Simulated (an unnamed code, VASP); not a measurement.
**Two plane-wave programs on W**

INCAR

```
SYSTEM = W
ALGO     = Normal         ! electronic algorithm
EDIFF    = 1E-6           ! SCF threshold, eV
EDIFFG   = -0.01          ! ionic threshold
ENCUT    = 600            ! plane-wave cutoff, eV
GGA      = CA             ! functional
IBRION   = 2              ! ionic algorithm
ISIF     = 3              ! what is computed and relaxed
ISMEAR   = -1             ! smearing method
LASPH    = .True.         ! aspherical terms in the spheres
LCHARG   = .False.        ! write CHGCAR
LREAL    = .False.        ! projectors in reciprocal space
LWAVE    = .False.        ! write WAVECAR
NELM     = 80             ! most SCF steps
NSW      = 80             ! ionic steps
PREC     = Accurate       ! precision mode
SIGMA    = 0.1            ! smearing width, eV
```

The input KPOINTS:

```
k-points
0
Gamma
  8 8 11
  0 0 0
```

POSCAR

```
W
1.0
    4.4740055658      0.0000000000      0.0000000000
   -2.2370027829      3.8746024767      0.0000000000
    0.0000000000      0.0000000000      2.7425654118
W
3
Direct
    0.0000000000      0.0000000000      0.0000000000
    0.3333333333      0.6666666667      0.5000000000
    0.6666666667      0.3333333333      0.5000000000
```

Input for the unnamed code:

```yaml
crystal:
  lattice:
    - [4.4740055658, 0.0, 0.0]
    - [-2.2370027829, 3.8746024767, 0.0]
    - [0.0, 0.0, 2.7425654118]
  atoms:
    - { symbol: W, position: [0.0, 0.0, 0.0] }
    - { symbol: W, position: [0.3333333333, 0.6666666667, 0.5] }
    - { symbol: W, position: [0.6666666667, 0.3333333333, 0.5] }
hamiltonian:
  xc: lda
  pseudopotentials:
    kind: paw
    paw:
      W: "pseudopotentials/W.paw"
basis:
  ecutwfc: 420
  fft_grid_basis: typed
kpoints:
  mp_grid: { grid: [8, 8, 11], shift: [0, 0, 0] }
magnetization:
  spin_polarized: false
scf:
  occupations: { method: fermi_dirac, width: 0.1 }
relax:
  max_steps: 60
  f_tol: 0.01
  cell: {}
output:
  write_density: true
  write_potential: true
  elf: true
  volumetric_format: npy
```

Alike in both runs: task relaxation of cell and atoms; functional LDA; k mesh 8 × 8 × 11; occupations fermi-dirac, width 0.1 eV; no spin polarisation.

|  | VASP | unnamed code |
| --- | --- | --- |
| version | VASP 6.6.1 | unnamed code |
| potentials or method | VASP PAW LDA potentials, release 64 (W_sv), cutoff 600 eV | plane waves (420 eV) with PAW, scalar-relativistic |
| valence electrons in the cell | 42 | 42 |

|  | VASP | unnamed code | unnamed code less VASP |
| --- | --- | --- | --- |
| relaxed volume (Å³/atom) | 15.86 | 15.76 | -0.098 |
| relaxed cell length with the largest relative difference (Å) | 2.573 | 2.566 | -0.0072 |

LDA's correlation is that of Perdew and Zunger in VASP and of Perdew and Wang (1992) in the unnamed code.

Neither program's run includes spin-orbit coupling.
